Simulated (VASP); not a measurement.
Here is a VASP 6.6.1 calculation.

INCAR

```
SYSTEM = PaSb
  PREC = Accurate
  ENCUT = 520
  EDIFF = 1E-6
  ISMEAR = 0
  SIGMA = 0.05
  LREAL = .False.
  LASPH = .True.
  NELM = 150
  ALGO = Normal
  ISIF = 2
  LWAVE = .False.
  LCHARG = .True.
  ISPIN = 2
  MAGMOM = 2 0
  LORBIT = 11
  LMAXMIX = 6
  GGA = PS
  LELF = .True.
  LVHAR = .True.
  NBANDS = 20
```

KPOINTS

```
Automatic mesh
0
Gamma
  8 8 8
  0 0 0
```

POSCAR

```
PaSb
1.0
    3.8665384008      0.0000000000      0.0000000000
    0.0000000000      3.8665384008      0.0000000000
    0.0000000000      0.0000000000      3.8665384008
Pa Sb
1 1
Direct
    0.0000000000      0.0000000000      0.0000000000
    0.5000000000      0.5000000000      0.5000000000
```

Potentials or basis: VASP PAW PBE potentials, release 64 (Pa, Sb).

Launch:

```sh
$ cat potpaw_PBE.64/Pa/POTCAR potpaw_PBE.64/Sb/POTCAR > POTCAR
$ mpirun -np 1 vasp_std > vasp.out
```

Question: What does it give for the net moment?

Answer: 0.93 μB per cell.

Question: Estimate the pressure.

Answer: -11.8 GPa.

Question: What does it give for the site moments?

Answer: Pa +0.75; Sb -0.03 μB.

Caveat: the cell stands under tension; the PAW data sets were made with another functional, which shifts forces and pressure a little.

The PBEsol single point behind this (2 atoms in its input) took 70 s on one MPI rank of Intel Xeon Platinum 8375C (Ice Lake). The host was shared, so the time is rough.
